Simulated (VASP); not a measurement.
Input of a VASP 6.6.1 run:

INCAR

```
ALGO = Normal
EDIFF = 1E-8
ENCUT = 600
GGA = PS
GGA_COMPAT = False
IBRION = 8
ISIF = 2
ISMEAR = 0
LASPH = True
LCHARG = False
LEPSILON = True
LREAL = False
LWAVE = False
NBANDS = 28
NELM = 120
NSW = 1
PREC = Accurate
SIGMA = 0.01
```

KPOINTS

```
k-points
0
Gamma
  4 4 4
```

Contents of POSCAR:

```
BaTiO3
1.0
    3.9499158404      0.0000000000      0.0000000000
    0.0000000000      2.8284512550      2.8386567297
    0.0000000000     -2.8284512550      2.8386567297
Ba Ti O
1 1 3
Direct
    0.0000000000      0.0036319263      0.0036319263
    0.5000000000      0.5164790852      0.5164790852
    0.5000000000      0.9814796900      0.4903218796
    0.5000000000      0.4903218796      0.9814796900
    0.0000000000      0.4879874189      0.4879874189
```

Potentials or basis: VASP PAW PBE potentials, release 64 (Ba_sv, Ti_sv, O).

Launch:

```sh
$ cat potpaw_PBE.64/Ba_sv/POTCAR potpaw_PBE.64/Ti_sv/POTCAR potpaw_PBE.64/O/POTCAR > POTCAR
$ mpirun -np 1 vasp_std > vasp.out
```

What does it give for the electronic dielectric tensor (diagonal)?

6.31, 6.21, 5.81.

What does it give for the Born charges (mean of the diagonal)?

Ba +2.78; Ti +6.42; O -3.01, -3.19 (each value once) e.

Predict the most unstable mode.

90i cm⁻¹.

Electronic dielectric tensor:
```
6.31 0.00 0.00
0.00 6.21 0.00
0.00 0.00 5.81
```

Caveat: the k points lie up to 0.40 Å⁻¹ apart; the cell stands under pressure or tension, which shifts response properties; some modes are imaginary.

The PBEsol phonon run behind this took 57 min (wall time) on one MPI rank of virtual AMD Turin. The host was shared with other jobs, which can slow a run.
